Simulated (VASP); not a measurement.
## Zn3SnO3: single point with PBE

Zn3SnO3:

```xyz
7
Lattice="6.4380 0.0000 0.0000 -3.2190 5.5755 0.0000 0.0000 0.0000 3.3368" Properties=species:S:1:pos:R:3 pbc="T T T"
Zn    1.3697    2.9262    0.0000
Zn    3.2190   -0.2769    0.0000
Zn    5.0683    2.9262    0.0000
Sn    0.0000    0.0000    0.0000
O     4.6862    1.0114    0.0000
O     3.2190    3.5527    0.0000
O     1.7518    1.0114    0.0000
```

The cell was generated, and may not be a known phase.

```yaml
Program: VASP 6.6.1
Task: single point
Functional: PBE
Potentials_or_basis: VASP PAW PBE potentials, release 64 (Zn, Sn_d, O)
Cutoff: 600 eV
k_mesh: 3 × 3 × 4
Occupations: gaussian, width 0.2 eV
Spin: no spin polarisation
Dipole_correction: no
Further_INCAR_settings: ALGO = Normal; EDIFF = 1e-06; NBANDS = 43
```

```
Pressure               : 0.6 GPa
Largest force          : 0.089 eV/Å
Band gap on the k mesh : zero (bands 34 and 35 overlap by 0.03 eV)
```

Forces on the atoms (eV/Å):
```
Zn  -0.077  0.045  0.000
Zn   0.000 -0.089  0.000
Zn   0.077  0.045  0.000
Sn   0.000  0.000  0.000
O   -0.035  0.020  0.000
O    0.000 -0.040  0.000
O    0.035  0.020  0.000
```

Stress tensor (GPa, compression positive):
```
 0.93  0.00  0.00
 0.00  0.93  0.00
 0.00  0.00 -0.14
```

Levels at points of the mesh, in eV from the Fermi level:
| k point | band 32 | band 33 | band 34 | band 35 | band 36 | band 37 |
| --- | --- | --- | --- | --- | --- | --- |
| (0.00, 0.00, 0.00) | -2.32 | -2.32 | -1.10 | 1.87 | 1.87 | 2.78 |
| (0.00, 0.00, 0.50) | -3.07 | -2.98 | -0.18 | 0.81 | 1.05 | 2.45 |

Wall time 120 s on 1 thread of Intel Xeon 8481C, on a shared host, peak memory 0.3 GiB.

Caveat: the k points lie up to 0.47 Å⁻¹ apart; semilocal functionals underestimate gaps, and a narrow one can read as zero; spin-orbit coupling is left out, which moves the levels of the heavy elements.
